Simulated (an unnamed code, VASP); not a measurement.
## One calculation of Au3Br2, two programs

```
Au Br
1.0
     3.78134    0.00000    0.00000
    -1.89067    3.27474    0.00000
     0.00000    0.00000    9.43470
Au Br
3 2
Direct
  0.00000 0.00000 0.00000
  0.33333 0.66667 0.58877
  0.66667 0.33333 0.41123
  0.33333 0.66667 0.19268
  0.66667 0.33333 0.80732
```

Alike in both runs: functional PBE; k mesh 6 × 6 × 4; occupations gaussian, width 0.1 eV; no spin polarisation.

The unnamed code relaxed the structure, and its values are those at the end. VASP's run is a single point on that final structure, the one shown.

|  | VASP | unnamed code |
| --- | --- | --- |
| version | VASP 6.6.1 | unnamed code |
| potentials or method | VASP PAW PBE potentials, release 64 (Au, Br) | scalar-relativistic, plane waves, PAW |
| plane-wave cutoff (eV) | 520 | 420 |
| valence electrons in the cell | 47 | 71 |

```tsv
	VASP	unnamed code	unnamed code less VASP
gap on the k mesh at the Fermi level (eV)	none	none	-
pressure (GPa)	-0.1	0.0	+0.09
rms of the force components (eV/Å)	0.012	0.013	+0.0009
```

A gap of «none» marks a metal or a gap that the smearing closes. VASP's potentials hold 47 valence electrons a cell and the unnamed code's 71, so a difference there can come from the potentials and not from the codes.

Spin-orbit coupling is off throughout.

Run times:

|  | unnamed code | VASP |
| --- | --- | --- |
| wall time | 104 s | not given |
| run on | 1 thread | 1 core |
| processor | Intel Xeon Platinum 8488C (Sapphire Rapids) | Intel Xeon Platinum 8488C (Sapphire Rapids) |
| launch command | `dft run input.yaml --threads 1 --pin off --max-ram 2560MiB --backend cpu --events-out ev --progress --plain --runs-dir out` | `mpirun -np 1 vasp_std > vasp.out` |

Each run was timed once on a shared host, so it is rough. The unnamed code's time covers its whole relaxation, of 17 steps. The unnamed code was a development build. These times show the scale of the cost.
